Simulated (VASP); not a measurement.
SnS2: single point with PBE0

The system is SnS2.

```
CELL_PARAMETERS angstrom
3.66076 0.00000 0.00000
-1.83038 3.17031 0.00000
0.00000 0.00000 5.96179
ATOMIC_POSITIONS crystal
Sn 0.00000 0.00000 0.00000
S 0.33333 0.66667 0.24559
S 0.66667 0.33333 0.75441
```

- Program: VASP 6.6.1
- Task: single point
- Functional: PBE0
- Potentials or basis: VASP PAW PBE potentials, release 64 (Sn_d, S)
- Cutoff: 400 eV
- k mesh: 6 × 6 × 4
- Occupations: gaussian, width 0.01 eV
- Spin: no spin polarisation

| Property | Result |
| --- | --- |
| Pressure | -0.5 GPa |
| Largest force | 0.290 eV/Å |
| Band gap on the k mesh | 3.11 eV (least direct gap 3.48 eV) |

Forces in eV/Å, atoms in the order of the input:
```
Sn   0.000  0.000  0.000
S    0.000  0.000 -0.290
S    0.000  0.000  0.290
```

Levels at points of the mesh, in eV from the valence-band top:
```csv
k point,band 11,band 12,band 13,band 14,band 15,band 16
"(0.00, 0.00, 0.00)",-0.25,-0.25,0.00,3.65,5.39,7.33
"(0.50, 0.00, 0.00)",-2.67,-0.93,-0.21,3.31,6.31,7.82
"(0.00, 0.00, 0.50)",-0.69,-0.13,-0.13,4.81,5.46,7.08
"(0.50, 0.00, 0.50)",-1.92,-0.69,-0.53,3.14,6.53,7.50
```

Run time: 24 min on 4 MPI ranks on Oxide Virtual Turin-like Processor, with other jobs on the host, peak memory 0.16 GiB a rank.

Caveat: the PAW data sets were made with another functional, which shifts forces and pressure a little; spin-orbit coupling is left out, which moves the levels of the heavy elements; this functional lacks dispersion, which binds layers or chains, so the pressure and a relaxed spacing across them are unreliable. A k mesh can miss the band edges.
